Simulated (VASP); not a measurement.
# SiO2 (Fm-3m) in VASP: notebook

The runs below take SiO2 through single point, with LDA.

All numbers are computed with VASP 6.6.1; they aren't measurements. Logs are shortened: lines on timing, memory, paths and dates and some standing lists are left out, and cuts for length are marked.

**1. The cell of the first run**

It takes space group Fm-3m (No. 225, cubic). Conventional cell: a = 4.505 Å, b = 4.505 Å, c = 4.505 Å, α = 90.00°, β = 90.00°, γ = 90.00°. Within 2.6 Å of Si (site symmetry m-3m) lie 8 O at 1.95 Å. Within 2.6 Å of O (site symmetry -43m) lie 4 Si at 1.95 Å and 6 O at 2.25 Å.

**2. Single point, LDA**

INCAR reads:

```
  ALGO = Normal
  EDIFF = 1E-6
  ENCUT = 600
  GGA_COMPAT = False
  ISIF = 2
  ISMEAR = 0
  LASPH = True
  LCHARG = False
  LREAL = False
  LWAVE = False
  NBANDS = 15
  NELM = 120
  PREC = Accurate
  SIGMA = 0.05
```

KPOINTS reads:

```
k-points
0
Gamma
  6 6 6
```

POSCAR reads:

```
SiO2
1.0
    0.0000000000      2.2524261073      2.2524261073
    2.2524261073      0.0000000000      2.2524261073
    2.2524261073      2.2524261073      0.0000000000
Si O
1 2
Direct
    0.0000000000      0.0000000000      0.0000000000
    0.2500000000      0.2500000000      0.2500000000
    0.7500000000      0.7500000000      0.7500000000
```

Potentials or basis: VASP PAW LDA potentials, release 64 (Si, O).

Run with:

```
cat potpaw_LDA.64/Si/POTCAR potpaw_LDA.64/O/POTCAR > POTCAR
mpirun -np 1 vasp_std > vasp.out
```

OUTCAR:

```text
EDIFF = 1E-6
   ENCUT = 600
   ISIF = 2
   ISMEAR = 0
   LASPH = True
   LREAL = False
   NELM = 120
   PREC = Accurate

 ion  position               nearest neighbor table
   1  0.000  0.000  0.000-   3 1.95   3 1.95   3 1.95   2 1.95   3 1.95   2 1.95   2 1.95   2 1.95

   2  0.250  0.250  0.250-   1 1.95   1 1.95   1 1.95   1 1.95
   3  0.750  0.750  0.750-   1 1.95   1 1.95   1 1.95   1 1.95

  LATTYP: Found a face centered cubic cell.
 ALAT       =     4.5048522146

  Lattice vectors:

 A1 = (   0.0000000000,   2.2524261073,   2.2524261073)
 A2 = (   2.2524261073,   0.0000000000,   2.2524261073)
 A3 = (   2.2524261073,   2.2524261073,   0.0000000000)

Analysis of symmetry for initial positions (statically):
=====================================================================
 Subroutine PRICEL returns:
 Original cell was already a primitive cell.

 Routine SETGRP: Setting up the symmetry group for a
 face centered cubic supercell.

 Subroutine GETGRP returns: Found 48 space group operations
 (whereof 48 operations were pure point group operations)
 out of a pool of 48 trial point group operations.

The static configuration has the point symmetry O_h .

Analysis of symmetry for dynamics (positions and initial velocities):
=====================================================================
 Subroutine PRICEL returns:
 Original cell was already a primitive cell.

 Routine SETGRP: Setting up the symmetry group for a
 face centered cubic supercell.

 Subroutine GETGRP returns: Found 48 space group operations
 (whereof 48 operations were pure point group operations)
 out of a pool of 48 trial point group operations.

The dynamic configuration has the point symmetry O_h .

 Subroutine INISYM returns: Found 48 space group operations
 (whereof 48 operations are pure point group operations),
 and found     1 'primitive' translations

----------------------------------------------------------------------------------------

                                     Primitive cell

  volume of cell :      22.8550

  direct lattice vectors                    reciprocal lattice vectors
     0.000000000  2.252426107  2.252426107    -0.221982865  0.221982865  0.221982865
     2.252426107  0.000000000  2.252426107     0.221982865 -0.221982865  0.221982865
     2.252426107  2.252426107  0.000000000     0.221982865  0.221982865 -0.221982865

  length of vectors
     3.185411549  3.185411549  3.185411549     0.384485600  0.384485600  0.384485600

  position of ions in fractional coordinates (direct lattice)
     0.000000000  0.000000000  0.000000000
     0.250000000  0.250000000  0.250000000
     0.750000000  0.750000000  0.750000000

  ion indices of the primitive-cell ions
   primitive index   ion index
                 1           1
                 2           2
                 3           3

----------------------------------------------------------------------------------------

 KPOINTS: k-points

Automatic generation of k-mesh.
 Grid dimensions read from file:
 generate k-points for:    6    6    6

 Generating k-lattice:

  Cartesian coordinates                     Fractional coordinates (reciprocal lattice)
    -0.036997144  0.036997144  0.036997144     0.166666667  0.000000000  0.000000000
     0.036997144 -0.036997144  0.036997144     0.000000000  0.166666667  0.000000000
     0.036997144  0.036997144 -0.036997144     0.000000000  0.000000000  0.166666667

  Length of vectors
     0.064080933  0.064080933  0.064080933

  Shift w.r.t. Gamma in fractional coordinates (k-lattice)
     0.000000000  0.000000000  0.000000000

 Subroutine IBZKPT returns following result:
 ===========================================

 Found     16 irreducible k-points:

 Following reciprocal coordinates:
            Coordinates               Weight
  0.000000  0.000000  0.000000      1.000000
  0.166667  0.000000  0.000000      8.000000
  0.333333  0.000000  0.000000      8.000000
  0.500000  0.000000  0.000000      4.000000
  0.166667  0.166667  0.000000      6.000000
  0.333333  0.166667  0.000000     24.000000
[... 8 lines left out ...]
 -0.333333  0.333333  0.166667     24.000000
 -0.333333  0.500000  0.166667     12.000000
   k-points           NKPTS =     16   k-points in BZ     NKDIM =     16   number of bands    NBANDS=     15
   number of dos      NEDOS =    301   number of ions     NIONS =      3
   total plane-waves  NPLWV =  21952
   dimension x,y,z NGX =    28 NGY =   28 NGZ =   28
   dimension x,y,z NGXF=    56 NGYF=   56 NGZF=   56
   ions per type =               1   2
   NGX,Y,Z   is equivalent  to a cutoff of  14.61, 14.61, 14.61 a.u.
   NGXF,Y,Z  is equivalent  to a cutoff of  29.23, 29.23, 29.23 a.u.
 SYSTEM =  unknown system
   PREC   = accura    normal or accurate (medium, high low for compatibility)
   ISTART =      0    job   : 0-new  1-cont  2-samecut
   ICHARG =      2    charge: 1-file 2-atom 10-const
   ISPIN  =      1    spin polarized calculation?
   LNONCOLLINEAR =      F non collinear calculations
   LSORBIT =      F    spin-orbit coupling
   LASPH  =      T    aspherical Exc in radial PAW
   ENCUT  =  600.0 eV  44.10 Ry    6.64 a.u.   6.36  6.36  6.36*2*pi/ulx,y,z
   NELM   =    120;   NELMIN=  2; NELMDL= -5     # of ELM steps
   EDIFF  = 0.1E-05   stopping-criterion for ELM
   LREAL  =      F    real-space projection
   EDIFFG = 0.1E-04   stopping-criterion for IOM
   NSW    =      0    number of steps for IOM
   IBRION =     -1    ionic relax: 0-MD 1-quasi-New 2-CG
   NFREE  =      0    steps in history (QN), initial steepest desc. (CG)
   ISIF   =      2    stress and relaxation
   ISYM   =      2    0-nonsym 1-usesym 2-fastsym
   POTIM  = 0.5000    time-step for ionic-motion
   TEBEG  =    0.0;   TEEND  =   0.0 temperature during run
   PSTRESS=    0.0 pullay stress
   NELECT =      16.0000    total number of electrons
   NUPDOWN=      -1.0000    fix difference up-down
   EMIN   =  10.00;   EMAX   =-10.00  energy-range for DOS
   EFERMI =   0.00;   METHOD = LEGACY
   ISMEAR =     0;   SIGMA  =   0.05  broadening in eV -4-tet -1-fermi 0-gaus
   EFERMI_NEDOS =   21; number of points for ismear=-14 and -15
   IALGO  =     38    algorithm
   IMIX   =      4    mixing-type and parameters
     AMIX     =   0.40;   BMIX     =  1.00
     AMIX_MAG =   1.60;   BMIX_MAG =  1.00
  volume/ion in A,a.u.               =       7.62        51.41
  Fermi-wavevector in a.u.,A,eV,Ry     =   1.453631  2.746965 28.749710  2.113044
  Thomas-Fermi vector in A             =   2.570875
   LORBIT       =      0    0 simple, 1 ext, 2 COOP (PROOUT), +10 PAW based schemes
   GGA     = CA    functional components
   LHFCALC =     F    Hartree Fock is set to
   AEXX    =    0.0000 exact exchange contribution
   IVDW    =     0    specifies the selected vdW correction
   LEPSILON=     F    determine dielectric tensor
   LRPA    =     F    only Hartree local field effects (RPA)
 non-spin polarized calculation
 Gauss-broadening in eV      SIGMA  =   0.05
  energy-cutoff  :      600.00
  volume of cell :       22.86
 maximum number of plane-waves:       778
 NGX is ok and might be reduce to    28
   NGX = 13   NGY = 13   NGZ = 13

 number of electron      15.9999998 magnetization

 Free energy of the ion-electron system (eV)
  ---------------------------------------------------
  ext. energy  EPLUGINS =         0.00000000
  ---------------------------------------------------
  free energy    TOTEN  =       -22.73019135 eV

  energy without entropy =      -22.73019135  energy(sigma->0) =      -22.73019135

 E-fermi :   9.9587     XC(G=0): -12.9218

 val. band max:        9.7536459393   @ k =   0.5000   0.5000   0.0000
 cond. band min:      11.5808805711   @ k =   0.5000   0.5000   0.0000
 fundamental gap:      1.8272346318
 Fermi energy:         9.9587396222

 k-point     1 :       0.0000    0.0000    0.0000
  band No.  band energies     occupation
      1     -13.2574      2.00000
      2      -5.9284      2.00000
      3       3.7585      2.00000
      4       3.7585      2.00000
      5       3.7585      2.00000
      6       7.4228      2.00000
      7       7.4228      2.00000
      8       7.4228      2.00000
      9      12.2329      0.00000
     10      15.5112      0.00000
     11      15.5112      0.00000
     12      15.5112      0.00000
     13      21.9452      0.00000
     14      21.9452      0.00000
     15      24.0973      0.00000

 k-point     2 :       0.1667    0.0000    0.0000
  band No.  band energies     occupation
      1     -12.8450      2.00000
      2      -6.4965      2.00000
      3       3.4794      2.00000
      4       3.7882      2.00000
      5       3.7882      2.00000
      6       6.3108      2.00000
      7       6.9151      2.00000
      8       6.9151      2.00000
      9      13.6969      0.00000
     10      15.8827      0.00000
     11      16.2495      0.00000
     12      16.2495      0.00000
     13      22.6818      0.00000
     14      22.6818      0.00000
     15      25.4696      0.00000

 k-point     3 :       0.3333    0.0000    0.0000
  band No.  band energies     occupation
      1     -11.6675      2.00000
      2      -8.0001      2.00000
      3       2.8917      2.00000
      4       3.9970      2.00000
      5       3.9970      2.00000
      6       5.0245      2.00000
      7       5.8356      2.00000
      8       5.8356      2.00000
      9      15.2204      0.00000
     10      17.9563      0.00000
     11      18.2123      0.00000
     12      18.2123      0.00000
     13      23.6215      0.00000
     14      23.6215      0.00000
     15      26.3703      0.00000
[... 199 lines left out ...]
 k-point    15 :      -0.3333    0.3333    0.1667
  band No.  band energies     occupation
      1      -9.5324      2.00000
      2      -9.4665      2.00000
      3      -0.6223      2.00000
      4       0.8341      2.00000
      5       4.6234      2.00000
      6       4.6523      2.00000
      7       8.3490      2.00000
      8       8.8106      2.00000
      9      14.9026      0.00000
     10      18.0516      0.00000
     11      20.2581      0.00000
     12      20.7306      0.00000
     13      21.7035      0.00000
     14      24.9301      0.00000
     15      29.1847      0.00000

 k-point    16 :      -0.3333    0.5000    0.1667
  band No.  band energies     occupation
      1      -9.8585      2.00000
      2      -8.7260      2.00000
      3      -1.5321      2.00000
      4       0.5380      2.00000
      5       3.0418      2.00000
      6       6.5565      2.00000
      7       8.9087      2.00000
      8       9.5419      2.00000
      9      13.4845      0.00000
     10      18.7217      0.00000
     11      19.5002      0.00000
     12      21.5242      0.00000
     13      22.5300      0.00000
     14      25.8990      0.00000
     15      28.3593      0.00000

------------------------ aborting loop because EDIFF is reached ----------------------------------------

  FORCE on cell =-STRESS in cart. coord.  units (eV):
  Direction    XX          YY          ZZ          XY          YZ          ZX
  --------------------------------------------------------------------------------------
  -------------------------------------------------------------------------------------
  Total        0.1901143      0.1901143      0.1901143     -0.0000000      0.0000000      0.0000000
  in kB       13.3273440     13.3273440     13.3273440     -0.0000000      0.0000000      0.0000000
  external PRESSURE =      13.3273440 kB  Pullay stress =       0.0000000 kB

 VOLUME and BASIS-vectors are now :
 -----------------------------------------------------------------------------
  energy-cutoff  :      600.00
  volume of cell :       22.86
      direct lattice vectors                 reciprocal lattice vectors
     0.000000000  2.252426107  2.252426107    -0.221982865  0.221982865  0.221982865
     2.252426107  0.000000000  2.252426107     0.221982865 -0.221982865  0.221982865
     2.252426107  2.252426107  0.000000000     0.221982865  0.221982865 -0.221982865

 POSITION                                       TOTAL-FORCE (eV/Angst)
 -----------------------------------------------------------------------------------
      0.00000      0.00000      0.00000         0.000000      0.000000      0.000000
      1.12621      1.12621      1.12621         0.000000      0.000000     -0.000000
      3.37864      3.37864      3.37864        -0.000000     -0.000000      0.000000
 -----------------------------------------------------------------------------------
    total drift:                                0.000000      0.000000      0.000000

  FREE ENERGIE OF THE ION-ELECTRON SYSTEM (eV)
  ---------------------------------------------------
  free  energy   TOTEN  =       -22.7301913484 eV

  energy  without entropy=      -22.7301913484  energy(sigma->0) =      -22.73019135
```

Wall time 4.8 s (1 thread of Intel Xeon 6975P-C (Granite Rapids), shared host); peak memory 0.13 GiB.

What came out:

```yaml
Free_energy: -22.7302 eV
Pressure: 1.3 GPa
Band_gap_on_the_k_mesh: 1.83 eV, direct
```

A k mesh can miss the band edges. LDA gaps usually lie below the measured ones, often by a third to a half.

**3. Single point, LDA**

This run uses another cell than the first one, of 7.63 Å³/atom, 1.002 times its volume.

INCAR reads:

```
PREC = Accurate ; ENCUT = 600
EDIFF = 1E-6 ; ISMEAR = 0
SIGMA = 0.05 ; LREAL = False
LASPH = True ; NELM = 120
ALGO = Normal ; ISIF = 2
LWAVE = False ; LCHARG = False
NBANDS = 15 ; GGA_COMPAT = False
```

KPOINTS reads:

```
Automatic mesh
0
Gamma
  6 6 6
```

POSCAR reads:

```
SiO2
1.0
    0.0000000000      2.2539871990      2.2539871990
    2.2539871990      0.0000000000      2.2539871990
    2.2539871990      2.2539871990      0.0000000000
Si O
1 2
Direct
    0.0000000000      0.0000000000      0.0000000000
    0.2500000000      0.2500000000      0.2500000000
    0.7500000000      0.7500000000      0.7500000000
```

Potentials or basis: VASP PAW LDA potentials, release 64 (Si, O).

Run with:

```
cat potpaw_LDA.64/Si/POTCAR potpaw_LDA.64/O/POTCAR > POTCAR
mpirun -np 1 vasp_std > vasp.out
```

It took 7.2 s on 1 thread of Intel Xeon 6975P-C (Granite Rapids), shared host; peak memory 0.13 GiB.

The run converged. Its results:

```
Free energy            : -22.7311 eV
Pressure               : 0.7 GPa
Band gap on the k mesh : 1.83 eV, direct
```

Levels at points of the mesh, in eV from the valence-band top:
```csv
k point,band 4,band 5,band 6,band 7,band 8,band 9,band 10,band 11,band 12,band 13
"(0.00, 0.00, 0.00)",-5.98,-5.98,-2.33,-2.33,-2.33,2.45,5.75,5.75,5.75,12.19
"(0.50, 0.00, 0.00)",-5.40,-5.40,-5.18,-4.65,-4.65,6.10,9.66,10.02,10.02,13.57
"(0.50, 0.50, 0.00)",-8.39,-8.39,-1.02,-1.02,0.00,1.83,8.34,11.03,12.73,12.73
```

**4. Single point, LDA**

This run uses another cell than the first one, of 8.18 Å³/atom, 1.073 times its volume.

INCAR reads:

```
  PREC = Accurate
  ENCUT = 600
  EDIFF = 1E-6
  ISMEAR = 0
  SIGMA = 0.05
  LREAL = False
  LASPH = True
  NELM = 120
  ALGO = Normal
  ISIF = 2
  LWAVE = False
  LCHARG = False
  GGA = CA
  NBANDS = 15
  GGA_COMPAT = False
```

KPOINTS is that of step 3.

POSCAR reads:

```
SiO2
1.0
    0.0000000000      2.3061228330      2.3061228330
    2.3061228330      0.0000000000      2.3061228330
    2.3061228330      2.3061228330      0.0000000000
Si O
1 2
Direct
    0.0000000000      0.0000000000      0.0000000000
    0.2500000000      0.2500000000      0.2500000000
    0.7500000000      0.7500000000      0.7500000000
```

Run with:

```
cat potpaw_LDA.64/Si/POTCAR potpaw_LDA.64/O/POTCAR > POTCAR
mpirun -np 1 vasp_std > vasp.out
```

Run time: 3.7 s. Hardware: 1 thread of Intel Xeon 6975P-C (Granite Rapids), shared host; peak memory 0.13 GiB.

The run converged. Its results:

```yaml
Free_energy: -22.6468 eV
Pressure: -17.5 GPa
Band_gap_on_the_k_mesh: 1.53 eV, indirect (least direct gap 1.76 eV)
```

Levels at points of the mesh, in eV from the valence-band top:
```csv
k point,band 4,band 5,band 6,band 7,band 8,band 9,band 10,band 11,band 12,band 13
"(0.00, 0.00, 0.00)",-5.48,-5.48,-2.16,-2.16,-2.16,1.53,5.61,5.61,5.61,12.16
"(0.50, 0.00, 0.00)",-5.00,-5.00,-4.91,-4.23,-4.23,5.40,9.21,9.45,9.45,13.38
"(0.50, 0.50, 0.00)",-7.78,-7.78,-0.92,-0.92,0.00,1.76,7.58,10.53,11.89,11.89
```

A k mesh can miss the band edges. Expect the measured gap to be larger: semilocal functionals such as LDA lack the derivative discontinuity.

**5. Single point, LDA**

This run uses another cell than the first one, of 6.54 Å³/atom, 0.859 times its volume.

INCAR reads:

```
PREC = Accurate ; ENCUT = 600
EDIFF = 1E-6 ; ISMEAR = 0
SIGMA = 0.05 ; LREAL = F
LASPH = T ; NELM = 120
ALGO = Normal ; ISIF = 2
LWAVE = F ; LCHARG = F
NBANDS = 15 ; GGA_COMPAT = F
```

KPOINTS reads:

```
Automatic mesh
0
Gamma
  8 8 8
```

POSCAR reads:

```
SiO2
1.0
    0.0000000000      2.1408147982      2.1408147982
    2.1408147982      0.0000000000      2.1408147982
    2.1408147982      2.1408147982      0.0000000000
Si O
1 2
Direct
    0.0000000000      0.0000000000      0.0000000000
    0.2500000000      0.2500000000      0.2500000000
    0.7500000000      0.7500000000      0.7500000000
```

Run with:

```
cat potpaw_LDA.64/Si/POTCAR potpaw_LDA.64/O/POTCAR > POTCAR
mpirun -np 1 vasp_std > vasp.out
```

Wall time 4.3 s (1 thread of Intel Xeon 6975P-C (Granite Rapids), shared host); peak memory 0.12 GiB.

It converged, with:

- Free energy: -22.1106 eV
- Pressure: 66.5 GPa
- Band gap on the k mesh: 1.84 eV, direct

Levels at points of the mesh, in eV from the valence-band top:
| k point | band 5 | band 6 | band 7 | band 8 | band 9 | band 10 | band 11 | band 12 |
| --- | --- | --- | --- | --- | --- | --- | --- | --- |
| (0.00, 0.00, 0.00) | -7.25 | -2.72 | -2.72 | -2.72 | 4.78 | 6.02 | 6.02 | 6.02 |
| (0.50, 0.00, 0.00) | -6.39 | -5.82 | -5.73 | -5.73 | 7.89 | 10.51 | 11.41 | 11.41 |
| (0.50, 0.50, 0.00) | -9.90 | -1.28 | -1.28 | 0.00 | 1.84 | 10.29 | 12.41 | 14.82 |

(Continued in part 2 of 2.)
